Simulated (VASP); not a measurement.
Tl:

```
Tl
1.0
    -1.95600    1.95600    1.95600
     1.95600   -1.95600    1.95600
     1.95600    1.95600   -1.95600
Tl
1
Cartesian
  0.0000 0.0000 0.0000
```

This isn't the form of Tl at room conditions, which is hcp.

Base run:

```yaml
Program: VASP 6.6.1
Functional: RPBE
Potentials_or_basis: VASP PAW PBE potentials, release 64 (Tl_d)
Cutoff: 500 eV
k_mesh: 10 × 10 × 10
Occupations: gaussian, width 0.1 eV
Spin: no spin polarisation
```

Its results: band gap on the k mesh zero (an odd number of electrons rules out a gap without spin polarisation); pressure 3.1 GPa.

The run is repeated on the same cell with these changes: functional from RPBE to r2SCAN; cutoff from 500 eV to 520 eV; occupations from gaussian, width 0.1 eV to fermi-dirac, width 0.05 eV. What comes out?

Band gap on the k mesh zero (an odd number of electrons rules out a gap without spin polarisation); pressure 0.0 GPa.

Caveats: the PAW data sets were made with another functional, which shifts forces and pressure a little; spin-orbit coupling is left out, which moves the levels of the heavy elements; the cell stands under pressure (at least some runs).

Wall-clock times: RPBE single point, 12 s on one MPI rank of AMD EPYC 7R13 (Zen 3); r2SCAN single point, 35 s on one MPI rank of Intel Xeon 6975P-C (Granite Rapids). Launch command: `mpirun -np 1 vasp_std > vasp.out`. The times give a sense of scale, and aren't a controlled comparison. The hosts were shared, so the times are rough.
